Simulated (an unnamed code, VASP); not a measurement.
## Si4O7 in VASP and in the unnamed code

The input INCAR:

```
  PREC = Accurate
  ENCUT = 520
  EDIFF = 1E-7
  ISMEAR = 0
  SIGMA = 0.05
  LREAL = False
  LASPH = True
  NELM = 80
  ALGO = Normal
  ISIF = 2
  LWAVE = False
  LCHARG = False
  NBANDS = 40
```

The input KPOINTS:

```
Automatic mesh
0
Gamma
  6 6 6
```

File POSCAR:

```
Si4O7
1.0
    0.0000000000      4.1548619959     -2.6614337333
    0.0000000000     -4.1548619959     -2.6614337333
   -4.1548619959      0.0000000000      2.6614337333
Si O
4 7
Direct
    0.2500000000      0.7500000000      0.5000000000
    0.7500000000      0.2500000000      0.5000000000
    0.0000000000      0.0000000000      1.0000000000
    0.5000000000      0.5000000000      1.0000000000
    1.0000000000      0.3055647994      0.3055647994
    0.5555647994      0.7500000000      0.8055647994
    0.0555647994      0.2500000000      0.8055647994
    0.0000000000      0.6944352006      0.6944352006
    0.4787265262      0.2430440008      0.7217705270
    0.9444352006      0.7500000000      0.1944352006
    0.4444352006      0.2500000000      0.1944352006
```

Input for the unnamed code:

```yaml
crystal:
  lattice:
    - [0.0, 4.1548619959, -2.6614337333]
    - [0.0, -4.1548619959, -2.6614337333]
    - [-4.1548619959, 0.0, 2.6614337333]
  atoms:
    - { symbol: Si, position: [0.25, 0.75, 0.5] }
    - { symbol: Si, position: [0.75, 0.25, 0.5] }
    - { symbol: Si, position: [0.0, 0.0, 1.0] }
    - { symbol: Si, position: [0.5, 0.5, 1.0] }
    - { symbol: O, position: [1.0, 0.3055647994, 0.3055647994] }
    - { symbol: O, position: [0.5555647994, 0.75, 0.8055647994] }
    - { symbol: O, position: [0.0555647994, 0.25, 0.8055647994] }
    - { symbol: O, position: [0.0, 0.6944352006, 0.6944352006] }
    - { symbol: O, position: [0.4787265262, 0.2430440008, 0.721770527] }
    - { symbol: O, position: [0.9444352006, 0.75, 0.1944352006] }
    - { symbol: O, position: [0.4444352006, 0.25, 0.1944352006] }
basis:
  ecutwfc: 420
kpoints:
  mp_grid: { grid: [6, 6, 6] }
hamiltonian:
  xc: lda
  pseudopotentials: { kind: paw, paw: { folder: soft_1 } }
scf:
  occupations: { method: gaussian, width: 0.05 }
output:
  forces: true
  stress: true
  eigenvalues: true
  write_density: true
  write_potential: true
  elf: true
  volumetric_format: npy
```

Change from the starting cell: O vacancy; atom 9 moved -0.125 of the way to it and -0.125 Å across, host rigid.

Alike in both runs: task single point; functional LDA; k mesh 6 × 6 × 6; occupations gaussian, width 0.05 eV; no spin polarisation.

|  | VASP | unnamed code |
| --- | --- | --- |
| version | VASP 6.6.1 | unnamed code |
| potentials or method | VASP PAW LDA potentials, release 64 (Si, O), cutoff 520 eV | scalar-relativistic, plane waves, PAW |
| valence electrons in the cell | 58 | 58 |

|  | VASP | unnamed code | unnamed code less VASP |
| --- | --- | --- | --- |
| gap on the k mesh at the Fermi level (eV) | 2.11 | 2.12 | +0.008 |
| least direct gap on the mesh (eV) | 2.61 | 2.62 | +0.007 |
| pressure (GPa) | 3.9 | 3.0 | -0.91 |
| traceless stress, the component that is largest in VASP (GPa) | -7.05 | -7.43 | -0.384 |
| rms of the force components (eV/Å) | 2.091 | 2.057 | -0.0343 |

LDA's correlation is that of Perdew and Zunger in VASP and of Perdew and Wang (1992) in the unnamed code. Atom by atom the forces differ by 0.041 eV/Å (rms over components).

Time and hardware:

- unnamed code: 10 s of wall time on 4 threads of an Arm Neoverse V1, started by `dft run input.yaml --threads 4 --pin off --max-ram 8192MiB --backend cpu --events-out ev --progress --plain --runs-dir out`.

Each time is that of a single run on a host shared with other jobs, which can slow it. A time includes anything else that the run computed. The unnamed code was a development build.
